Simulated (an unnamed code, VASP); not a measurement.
**One calculation of TiO2, two programs**

```xyz
12
Lattice="0.0007 3.7998 -0.0001 -1.9007 -1.9003 4.8484 7.5976 0.0013 -0.0014" Properties=species:S:1:pos:R:3 pbc="T T T"
Ti    0.0007   -0.0004    0.0002
Ti    3.7995    0.0005   -0.0004
Ti   -0.0007    1.9007    2.4237
Ti    3.7981    1.9007    2.4231
O    -0.0012   -0.0001    2.0026
O     3.7975    0.0006    2.0019
O    -0.0002    1.8999    4.4266
O     3.7985    1.9004    4.4260
O     0.0011    1.8998    0.4213
O     3.7998    1.9005    0.4207
O     1.8988    1.9001    2.8450
O     5.6977    1.9007    2.8442
```

Change from the starting cell: cell x2, atoms moved at random (sigma 0.05 Å) and cell strained at random (1.5 %), then relaxed without symmetry.

Alike in both runs: functional PBE; k mesh 4 × 4 × 2; occupations gaussian, width 0.1 eV; no spin polarisation.

The unnamed code relaxed the structure, and its values are those at the end. VASP's run is a single point on that final structure, the one shown.

|  | VASP | unnamed code |
| --- | --- | --- |
| version | VASP 6.6.1 | unnamed code |
| potentials or method | VASP PAW PBE potentials, release 64 (Ti_sv, O) | scalar-relativistic, plane waves, PAW |
| plane-wave cutoff (eV) | 520 | 420 |
| valence electrons in the cell | 96 | 96 |

|  | VASP | unnamed code | unnamed code less VASP |
| --- | --- | --- | --- |
| gap on the k mesh at the Fermi level (eV) | 2.15 | 2.17 | +0.023 |
| least direct gap on the mesh (eV) | 2.41 | 2.43 | +0.021 |
| pressure (GPa) | 0.7 | 0.0 | -0.69 |
| rms of the force components (eV/Å) | 0.009 | 0.001 | -0.0083 |

The k mesh is coarse, so the values compare programs but aren't converged.

Time and hardware:

- unnamed code: 154 s of wall time on 1 thread of an Intel Xeon Platinum 8259CL (Skylake/Cascade Lake), started by `dft run input.yaml --threads 1 --pin off --max-ram 2560MiB --backend cpu --events-out ev --progress --plain --runs-dir out`.

Each run was timed once on a shared host, so it is rough. The unnamed code's time covers its whole relaxation, of 7 steps. The unnamed code was a development build. These times show the scale of the cost.
